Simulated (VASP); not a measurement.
Ca2RuO3: single point with PBE

Ca2RuO3:

```
Ca Ru O
1.0
     3.37543   -0.00022    0.00004
    -0.00035    5.84883    0.00094
     0.00006    0.00121    7.47887
Ca Ru O
4 2 6
Direct
  0.00005 0.33346 0.31219
  0.50005 0.83346 0.31220
  0.49995 0.16656 0.68780
  0.99996 0.66655 0.68779
  0.00000 0.00000 0.00000
  0.50000 0.50000 0.00000
  0.99998 0.33318 0.87280
  0.49999 0.83318 0.87280
  0.50001 0.16681 0.12720
  0.00001 0.66682 0.12720
  0.49999 0.49999 0.50000
  0.00000 0.99999 0.50000
```

```json
{
 "Program": "VASP 6.6.1",
 "Task": "single point",
 "Functional": "PBE",
 "Potentials or basis": "VASP PAW PBE potentials, release 64 (Ca_sv, Ru_pv, O)",
 "Cutoff": "520 eV",
 "k mesh": "4 × 2 × 2",
 "Occupations": "gaussian, width 0.1 eV",
 "Spin": "no spin polarisation"
}
```

```
Pressure               : 0.5 GPa
Largest force          : 0.027 eV/Å
Band gap on the k mesh : 1.52 eV
```

Forces in eV/Å, atoms in the order of the input:
```
Ca  -0.001  0.000  0.008
Ca  -0.001  0.000  0.007
Ca   0.001  0.000 -0.007
Ca   0.001  0.000 -0.007
Ru   0.000  0.000  0.000
Ru   0.000  0.000  0.000
O    0.000  0.000  0.027
O    0.000  0.000  0.027
O    0.000  0.000 -0.027
O    0.000  0.000 -0.027
O    0.000  0.000  0.000
O    0.000  0.000  0.000
```

Levels at points of the mesh, in eV from the valence-band top:
| k point | band 50 | band 51 | band 52 | band 53 | band 54 | band 55 |
| --- | --- | --- | --- | --- | --- | --- |
| (0.00, 0.00, 0.00) | -0.37 | -0.35 | -0.03 | 1.52 | 2.45 | 2.50 |
| (0.50, 0.00, 0.00) | -0.29 | -0.17 | -0.17 | 1.66 | 1.66 | 2.05 |
| (0.00, 0.50, 0.00) | -0.47 | -0.09 | -0.09 | 1.81 | 1.81 | 2.38 |
| (0.50, 0.50, 0.00) | -0.37 | -0.35 | -0.35 | 1.52 | 1.52 | 2.45 |
| (0.00, 0.00, 0.50) | -0.36 | -0.35 | 0.00 | 1.60 | 2.23 | 2.47 |
| (0.50, 0.00, 0.50) | -0.31 | -0.14 | -0.14 | 1.66 | 1.66 | 2.08 |
| (0.00, 0.50, 0.50) | -0.48 | -0.09 | -0.09 | 1.66 | 1.66 | 2.32 |
| (0.50, 0.50, 0.50) | -0.35 | -0.34 | -0.34 | 1.60 | 1.60 | 2.23 |

It took 76 s on 1 thread of Intel(R) Xeon(R) 6975P-C (Granite Rapids), with other jobs on the host, peak memory 0.3 GiB.

Caveat: the k points lie up to 0.54 Å⁻¹ apart. A k mesh can miss the band edges.
